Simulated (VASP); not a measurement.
# AlC3 (Pmm2) in VASP: a series of runs, part 2 of 2

VASP 6.6.1. The steps go on from the part before.

**4. Single point, PBEsol**

INCAR reads:

```
SYSTEM = AlC3
PREC = Accurate
ENCUT = 600
EDIFF = 1E-6
ISMEAR = -1
SIGMA = 0.1
LREAL = .False.
LASPH = .True.
NELM = 120
ALGO = Normal
ISIF = 2
LWAVE = .False.
LCHARG = .False.
GGA = PS
NBANDS = 16
GGA_COMPAT = .False.
```

KPOINTS reads:

```
Automatic mesh
0
Gamma
  7 7 7
  0 0 0
```

POSCAR reads:

```
AlC3
1.0
    3.2079300000      0.0000000000      0.0000000000
    0.0000000000      3.2079300000      0.0000000000
    0.0000000000      0.0000000000      3.2079300000
Al C
1 3
Direct
    0.0000000000      0.0000000000      0.0000000000
    0.0000000000      0.5000000000      0.5000000000
    0.5311727500      0.0000000000      0.5000000000
    0.5000000000      0.5000000000      0.0000000000
```

Potentials or basis: VASP PAW PBE potentials, release 64 (Al, C).

Launch:

```bash
> cat potpaw_PBE.64/Al/POTCAR potpaw_PBE.64/C/POTCAR > POTCAR
> mpirun -np 1 vasp_std > vasp.out
```

OUTCAR:

```text
SYSTEM = AlC3
   PREC = Accurate
   ENCUT = 600
   EDIFF = 1E-6
   ISMEAR = -1
   LREAL = .False.
   LASPH = .True.
   NELM = 120
   ISIF = 2
   GGA = PS

 ion  position               nearest neighbor table
   1  0.000  0.000  0.000-   3 2.20   3 2.20   4 2.27   2 2.27   2 2.27   2 2.27   4 2.27   2 2.27
                             4 2.27   4 2.27   3 2.34   3 2.34
   2  0.000  0.500  0.500-   1 2.27   1 2.27   1 2.27   1 2.27
   3  0.531  0.000  0.500-   1 2.20   1 2.20   1 2.34   1 2.34
   4  0.500  0.500  0.000-   1 2.27   1 2.27   1 2.27   1 2.27

  LATTYP: Found a simple cubic cell.
 ALAT       =     3.2079300000

  Lattice vectors:

 A1 = (   3.2079300000,   0.0000000000,   0.0000000000)
 A2 = (   0.0000000000,   3.2079300000,   0.0000000000)
 A3 = (   0.0000000000,   0.0000000000,   3.2079300000)

Analysis of symmetry for initial positions (statically):
=====================================================================
 Subroutine PRICEL returns:
 Original cell was already a primitive cell.

 Routine SETGRP: Setting up the symmetry group for a
 simple cubic supercell.

 Subroutine GETGRP returns: Found  4 space group operations
 (whereof  4 operations were pure point group operations)
 out of a pool of 48 trial point group operations.

The static configuration has the point symmetry C_2v.

Analysis of symmetry for dynamics (positions and initial velocities):
=====================================================================
 Subroutine PRICEL returns:
 Original cell was already a primitive cell.

 Routine SETGRP: Setting up the symmetry group for a
 simple cubic supercell.

 Subroutine GETGRP returns: Found  4 space group operations
 (whereof  4 operations were pure point group operations)
 out of a pool of 48 trial point group operations.

The dynamic configuration has the point symmetry C_2v.

 Subroutine INISYM returns: Found  4 space group operations
 (whereof  4 operations are pure point group operations),
 and found     1 'primitive' translations

----------------------------------------------------------------------------------------

                                     Primitive cell

  volume of cell :      33.0122

  direct lattice vectors                    reciprocal lattice vectors
     3.207930000  0.000000000  0.000000000     0.311727500  0.000000000  0.000000000
     0.000000000  3.207930000  0.000000000     0.000000000  0.311727500  0.000000000
     0.000000000  0.000000000  3.207930000     0.000000000  0.000000000  0.311727500

  length of vectors
     3.207930000  3.207930000  3.207930000     0.311727500  0.311727500  0.311727500

  position of ions in fractional coordinates (direct lattice)
     0.000000000  0.000000000  0.000000000
     0.000000000  0.500000000  0.500000000
     0.531172750  0.000000000  0.500000000
     0.500000000  0.500000000  0.000000000

  ion indices of the primitive-cell ions
   primitive index   ion index
                 1           1
                 2           2
                 3           3
                 4           4

----------------------------------------------------------------------------------------

 KPOINTS: Automatic mesh

[... 24 lines left out ...]
  0.000000  0.000000  0.000000      1.000000
  0.142857  0.000000  0.000000      2.000000
  0.000000  0.142857  0.000000      2.000000
  0.000000  0.000000  0.142857      2.000000
  0.285714  0.000000  0.000000      2.000000
  0.000000  0.285714  0.000000      2.000000
[... 16 lines left out ...]
 -0.142857  0.428571  0.000000      4.000000
 -0.428571  0.000000  0.142857      4.000000
 [... further k-points ...]
   k-points           NKPTS =     64   k-points in BZ     NKDIM =     64   number of bands    NBANDS=     16
   number of dos      NEDOS =    301   number of ions     NIONS =      4
   total plane-waves  NPLWV =  21952
   dimension x,y,z NGX =    28 NGY =   28 NGZ =   28
   dimension x,y,z NGXF=    56 NGYF=   56 NGZF=   56
   ions per type =               1   3
   NGX,Y,Z   is equivalent  to a cutoff of  14.51, 14.51, 14.51 a.u.
   NGXF,Y,Z  is equivalent  to a cutoff of  29.02, 29.02, 29.02 a.u.
 SYSTEM =  AlC3
   PREC   = accura    normal or accurate (medium, high low for compatibility)
   ISTART =      0    job   : 0-new  1-cont  2-samecut
   ICHARG =      2    charge: 1-file 2-atom 10-const
   ISPIN  =      1    spin polarized calculation?
   LNONCOLLINEAR =      F non collinear calculations
   LSORBIT =      F    spin-orbit coupling
   LASPH  =      T    aspherical Exc in radial PAW
   ENCUT  =  600.0 eV  44.10 Ry    6.64 a.u.   6.41  6.41  6.41*2*pi/ulx,y,z
   NELM   =    120;   NELMIN=  2; NELMDL= -5     # of ELM steps
   EDIFF  = 0.1E-05   stopping-criterion for ELM
   LREAL  =      F    real-space projection
   EDIFFG = 0.1E-04   stopping-criterion for IOM
   NSW    =      0    number of steps for IOM
   IBRION =     -1    ionic relax: 0-MD 1-quasi-New 2-CG
   NFREE  =      0    steps in history (QN), initial steepest desc. (CG)
   ISIF   =      2    stress and relaxation
   ISYM   =      2    0-nonsym 1-usesym 2-fastsym
   POTIM  = 0.5000    time-step for ionic-motion
   TEBEG  =    0.0;   TEEND  =   0.0 temperature during run
   PSTRESS=    0.0 pullay stress
   NELECT =      15.0000    total number of electrons
   NUPDOWN=      -1.0000    fix difference up-down
   EMIN   =  10.00;   EMAX   =-10.00  energy-range for DOS
   EFERMI =   0.00;   METHOD = LEGACY
   ISMEAR =    -1;   SIGMA  =   0.10  broadening in eV -4-tet -1-fermi 0-gaus
   EFERMI_NEDOS =   21; number of points for ismear=-14 and -15
   IALGO  =     38    algorithm
   IMIX   =      4    mixing-type and parameters
     AMIX     =   0.40;   BMIX     =  1.00
     AMIX_MAG =   1.60;   BMIX_MAG =  1.00
  volume/ion in A,a.u.               =       8.25        55.69
  Fermi-wavevector in a.u.,A,eV,Ry     =   1.258579  2.378369 21.551904  1.584020
  Thomas-Fermi vector in A             =   2.392181
   LORBIT       =      0    0 simple, 1 ext, 2 COOP (PROOUT), +10 PAW based schemes
   GGA     = PS    functional components
   LHFCALC =     F    Hartree Fock is set to
   AEXX    =    0.0000 exact exchange contribution
   IVDW    =     0    specifies the selected vdW correction
   LEPSILON=     F    determine dielectric tensor
   LRPA    =     F    only Hartree local field effects (RPA)
 non-spin polarized calculation
  energy-cutoff  :      600.00
  volume of cell :       33.01
 maximum number of plane-waves:      1141
 NGX is ok and might be reduce to    28

 number of electron      15.0000000 magnetization

 Free energy of the ion-electron system (eV)
  ---------------------------------------------------
  ext. energy  EPLUGINS =         0.00000000
  ---------------------------------------------------
  free energy    TOTEN  =       -22.53776016 eV

  energy without entropy =      -22.49474821  energy(sigma->0) =      -22.51625418

 E-fermi :   9.0739     XC(G=0): -12.3737

 val. band max:        9.0703053173   @ k =   0.4286   0.4286   0.0000
 cond. band min:       9.1406160924   @ k =  -0.4286   0.1429   0.2857
 fundamental gap:      0.0703107751
 Fermi energy:         9.0738612048

 k-point     1 :       0.0000    0.0000    0.0000
  band No.  band energies     occupation
      1      -8.3229      2.00000
      2       2.4075      2.00000
      3       2.6367      2.00000
      4       3.1781      2.00000
      5       3.1875      2.00000
      6       3.4265      2.00000
[... 433 lines left out ...]
      3       2.1167      2.00000
      4       4.7954      2.00000
      5       5.2383      2.00000
      6       6.0290      2.00000
[... 8 lines left out ...]
     15      18.8617      0.00000
     16      20.4153      0.00000

 [... further k-points ...]

------------------------ aborting loop because EDIFF is reached ----------------------------------------

  FORCE on cell =-STRESS in cart. coord.  units (eV):
  Direction    XX          YY          ZZ          XY          YZ          ZX
  --------------------------------------------------------------------------------------
  -------------------------------------------------------------------------------------
  Total       -1.1806552     -1.0759208     -0.7169741      0.0000000      0.0000000      0.0000000
  in kB      -57.3005801    -52.2175218    -34.7968052      0.0000000      0.0000000      0.0000000
  external PRESSURE =     -48.1049690 kB  Pullay stress =       0.0000000 kB

 VOLUME and BASIS-vectors are now :
 -----------------------------------------------------------------------------
  energy-cutoff  :      600.00
  volume of cell :       33.01
      direct lattice vectors                 reciprocal lattice vectors
     3.207930000  0.000000000  0.000000000     0.311727500  0.000000000  0.000000000
     0.000000000  3.207930000  0.000000000     0.000000000  0.311727500  0.000000000
     0.000000000  0.000000000  3.207930000     0.000000000  0.000000000  0.311727500

 POSITION                                       TOTAL-FORCE (eV/Angst)
 -----------------------------------------------------------------------------------
      0.00000      0.00000      0.00000         0.422314      0.000000      0.000000
      0.00000      1.60397      1.60397        -0.355116      0.000000      0.000000
      1.70396      0.00000      1.60397         0.106679      0.000000      0.000000
      1.60397      1.60397      0.00000        -0.173877      0.000000      0.000000
 -----------------------------------------------------------------------------------
    total drift:                               -0.000082      0.000000      0.000000

  FREE ENERGIE OF THE ION-ELECTRON SYSTEM (eV)
  ---------------------------------------------------
  free  energy   TOTEN  =       -22.5377601578 eV

  energy  without entropy=      -22.4947482112  energy(sigma->0) =      -22.51625418
```

stdout:

```text
POSCAR found type information on POSCAR AlC
 POSCAR found :  2 types and       4 ions
 scaLAPACK will be used
 -----------------------------------------------------------------------------
|                                                                             |
|                                                                             |
|     You enforced a specific xc type in the INCAR file but a different       |
|     I HOPE YOU KNOW WHAT YOU ARE DOING!                                     |
|                                                                             |
 -----------------------------------------------------------------------------

 LDA part: xc-table for (Slater+PW92), standard interpolation
 POSCAR, INCAR and KPOINTS ok, starting setup
 FFT: planning ... GRIDC
 FFT: planning ... GRID_SOFT
 FFT: planning ... GRID
 WAVECAR not read
 entering main loop
```

It took 41 s on 1 thread of Intel Xeon 8481C, shared host; peak memory 0.17 GiB.

What came out:

* Free energy: -22.5378 eV
* Pressure: -4.8 GPa
* Largest force: 0.422 eV/Å
* Band gap on the k mesh: zero (an odd number of electrons rules out a gap without spin polarisation)

Forces on the atoms (eV/Å):
```
Al   0.422  0.000  0.000
C   -0.355  0.000  0.000
C    0.107  0.000  0.000
C   -0.174  0.000  0.000
```

Caveat: the cell stands under tension; the PAW data sets were made with another functional, which shifts forces and pressure a little; an odd number of electrons without spin polarisation forces a metal; a magnetic or distorted state may lie lower.

The gap in the log of VASP goes by the Fermi energy; the results here count the filled bands.